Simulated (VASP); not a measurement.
# SiC (Pmn2_1) in VASP: a series of runs, part 2 of 2

VASP 6.6.1. The steps go on from the part before.

### Step 3. Single point, r2SCAN (the distance across one plane changed)

POSCAR

```
SiC
1.0
    4.3480000000      0.0000000000      0.0000000000
    0.0000000000      2.1740000000     -2.1740000000
    0.0000000000      9.7039805153      9.7039805153
Si C
6 6
Direct
    0.0000000000      0.0000000000      0.6160761855
    0.5000000000      0.5000000000      0.0559967427
    0.0000000000      0.0000000000      0.1680126313
    0.5000000000      0.5000000000      0.2800285198
    0.0000000000      0.0000000000      0.3920444084
    0.5000000000      0.5000000000      0.5040602969
    0.7500000000      0.0000000000      0.2800285198
    0.2500000000      0.5000000000      0.3920444084
    0.7500000000      0.0000000000      0.5040602969
    0.2500000000      0.5000000000      0.6160761855
    0.7500000000      0.0000000000      0.0559967427
    0.2500000000      0.5000000000      0.1680126313
```

INCAR.step1

```
SYSTEM = SiC
PREC     = Accurate       ! precision mode
ENCUT    = 520            ! plane-wave cutoff, eV
ISMEAR   = 0              ! smearing method
SIGMA    = 0.05           ! smearing width, eV
LREAL    = .FALSE.        ! projectors in reciprocal space
LASPH    = .TRUE.         ! aspherical terms in the spheres
NELM     = 60             ! most SCF steps
NBANDS   = 36             ! bands
GGA      = PE             ! functional
ALGO     = Normal         ! electronic algorithm
EDIFF    = 1E-4           ! SCF threshold, eV
LWAVE    = .TRUE.         ! write WAVECAR
LCHARG   = .FALSE.        ! write CHGCAR
```

INCAR.step2

```
SYSTEM = SiC
PREC     = Accurate       ! precision mode
ENCUT    = 520            ! plane-wave cutoff, eV
EDIFF    = 1E-6           ! SCF threshold, eV
ISMEAR   = 0              ! smearing method
SIGMA    = 0.05           ! smearing width, eV
LREAL    = .FALSE.        ! projectors in reciprocal space
LASPH    = .TRUE.         ! aspherical terms in the spheres
NELM     = 60             ! most SCF steps
ALGO     = Normal         ! electronic algorithm
ISIF     = 2              ! what is computed and relaxed
LWAVE    = .FALSE.        ! write WAVECAR
LCHARG   = .FALSE.        ! write CHGCAR
METAGGA  = R2SCAN         ! meta-GGA
LMIXTAU  = .TRUE.       
NBANDS   = 36             ! bands
ISTART   = 1
```

KPOINTS

```
regular mesh
0
G
  6 9 3
  0 0 0
```

Potentials or basis: VASP PAW PBE potentials, release 64 (Si, C).

Command:

```bash
$ cat potpaw_PBE.64/Si/POTCAR potpaw_PBE.64/C/POTCAR > POTCAR
$ cp INCAR.step1 INCAR
$ mpirun -np 1 vasp_std > vasp.out
$ cp INCAR.step2 INCAR
$ mpirun -np 1 vasp_std > vasp.out
```

OUTCAR:

```text
SYSTEM = SiC
   PREC = Accurate
   ENCUT = 520
   EDIFF = 1E-6
   ISMEAR = 0
   LREAL = .FALSE.
   LASPH = .TRUE.
   NELM = 60
   ISIF = 2
   METAGGA = R2SCAN
   ISTART = 1

 ion  position               nearest neighbor table
   1  0.000  0.000  0.616-  10 1.88  10 1.88   9 1.88   5 3.07   6 3.07   6 3.07   6 3.07   6 3.07

   2  0.500  0.500  0.056-  11 1.88  11 1.88  12 1.88   4 3.07   3 3.07   3 3.07   3 3.07   3 3.07

   3  0.000  0.000  0.168-   7 1.88  12 1.88  12 1.88  11 1.88   4 3.07   4 3.07   4 3.07   4 3.07
[... 1174 lines left out ...]
  external PRESSURE =     -37.2785794 kB  Pullay stress =       0.0000000 kB

 VOLUME and BASIS-vectors are now :
 -----------------------------------------------------------------------------
  energy-cutoff  :      520.00
  volume of cell :      183.45
      direct lattice vectors                 reciprocal lattice vectors
     4.348000000  0.000000000  0.000000000     0.229990800  0.000000000  0.000000000
     0.000000000  2.174000000 -2.174000000     0.000000000  0.229990800 -0.229990800
     0.000000000  9.703980515  9.703980515     0.000000000  0.051525248  0.051525248

 POSITION                                       TOTAL-FORCE (eV/Angst)
 -----------------------------------------------------------------------------------
      0.00000      5.97839      5.97839         3.194536     -1.348282     -1.348282
      2.17400      1.63039     -0.54361         3.194536      1.348282      1.348282
      0.00000      1.63039      1.63039        -0.362763     -0.744070     -0.744070
      2.17400      3.80439      1.63039         0.347801      0.014193      0.014193
      0.00000      3.80439      3.80439         0.347801     -0.014193     -0.014193
      2.17400      5.97839      3.80439        -0.362763      0.744070      0.744070
      3.26100      2.71739      2.71739        -0.108080      0.210154      0.210154
      1.08700      4.89139      2.71739        -0.108080     -0.210154     -0.210154
      3.26100      4.89139      4.89139        -1.007660      0.360599      0.360599
      1.08700      7.06539      4.89139        -2.063835      0.417617      0.417617
      3.26100      0.54339      0.54339        -2.063835     -0.417617     -0.417617
      1.08700      2.71739      0.54339        -1.007660     -0.360599     -0.360599
 -----------------------------------------------------------------------------------
    total drift:                               -0.000348     -0.000017     -0.000017

  FREE ENERGIE OF THE ION-ELECTRON SYSTEM (eV)
  ---------------------------------------------------
  free  energy   TOTEN  =      -109.2084198399 eV

  energy  without entropy=     -109.2084198399  energy(sigma->0) =     -109.20841984
```

OUTCAR.step1:

```text
SYSTEM = SiC
   PREC = Accurate
   ENCUT = 520
   ISMEAR = 0
   LREAL = .FALSE.
   LASPH = .TRUE.
   NELM = 60
[... 1205 lines left out ...]
      1.08700      7.06539      4.89139        -1.798048      0.454922      0.454922
      3.26100      0.54339      0.54339        -1.798048     -0.454922     -0.454922
      1.08700      2.71739      0.54339        -0.916284     -0.325969     -0.325969
 -----------------------------------------------------------------------------------
    total drift:                                0.002143     -0.000000     -0.000000

  FREE ENERGIE OF THE ION-ELECTRON SYSTEM (eV)
  ---------------------------------------------------
  free  energy   TOTEN  =       -84.2029393916 eV

  energy  without entropy=      -84.2029393855  energy(sigma->0) =      -84.20293939
```

OSZICAR.step1:

```text
N       E                     dE             d eps       ncg     rms          rms(c)
DAV:   1     0.178366029657E+03    0.17837E+03   -0.20681E+04  2880   0.115E+03
DAV:   2    -0.762107594135E+02   -0.25458E+03   -0.23769E+03  3660   0.220E+02
DAV:   3    -0.967525958692E+02   -0.20542E+02   -0.20231E+02  3776   0.600E+01
DAV:   4    -0.974858128894E+02   -0.73322E+00   -0.73131E+00  3784   0.128E+01
DAV:   5    -0.975175577021E+02   -0.31745E-01   -0.31724E-01  3908   0.256E+00    0.217E+01
DAV:   6    -0.845342234308E+02    0.12983E+02   -0.38074E+01  3500   0.223E+01    0.932E+00
DAV:   7    -0.842854761197E+02    0.24875E+00   -0.30206E+00  3864   0.755E+00    0.422E+00
DAV:   8    -0.842108392660E+02    0.74637E-01   -0.31583E-01  3524   0.271E+00    0.181E+00
DAV:   9    -0.841992205852E+02    0.11619E-01   -0.72578E-02  3656   0.118E+00    0.365E-01
DAV:  10    -0.842002045565E+02   -0.98397E-03   -0.53418E-03  3916   0.464E-01    0.198E-01
DAV:  11    -0.842020119647E+02   -0.18074E-02   -0.33528E-03  3224   0.244E-01    0.107E-01
DAV:  12    -0.842027729690E+02   -0.76100E-03   -0.90824E-04  3240   0.114E-01    0.341E-02
DAV:  13    -0.842028939932E+02   -0.12102E-03   -0.21366E-04  2824   0.646E-02    0.234E-02
DAV:  14    -0.842029393916E+02   -0.45398E-04   -0.10895E-04  2516   0.509E-02
   1 F= -.84202939E+02 E0= -.84202939E+02  d E =-.601168E-08
```

Run time: 9.1 min. Hardware: 1 thread of AMD EPYC 9R45 (Zen 5), shared host; peak memory 0.39 GiB.

Results:

```yaml
Free_energy: -109.2084 eV
Pressure: -3.7 GPa
Largest_force: 3.720 eV/Å
Band_gap_on_the_k_mesh: 0.48 eV (least direct gap 0.61 eV)
```

Forces on the atoms (eV/Å):
```
Si   3.195 -1.348 -1.348
Si   3.195  1.348  1.348
Si  -0.363 -0.744 -0.744
Si   0.348  0.014  0.014
Si   0.348 -0.014 -0.014
Si  -0.363  0.744  0.744
C   -0.108  0.210  0.210
C   -0.108 -0.210 -0.210
C   -1.008  0.361  0.361
C   -2.064  0.418  0.418
C   -2.064 -0.418 -0.418
C   -1.008 -0.361 -0.361
```

Stress tensor (GPa, compression positive):
```
-5.68  0.00  0.00
 0.00 -2.75 -0.44
 0.00 -0.44 -2.75
```

Caveat: the cell differs from its parent crystal (the distance across one plane changed); the cell stands under tension; semilocal functionals underestimate gaps, and a narrow one can read as zero; the PAW data sets were made with another functional, which shifts forces and pressure a little.
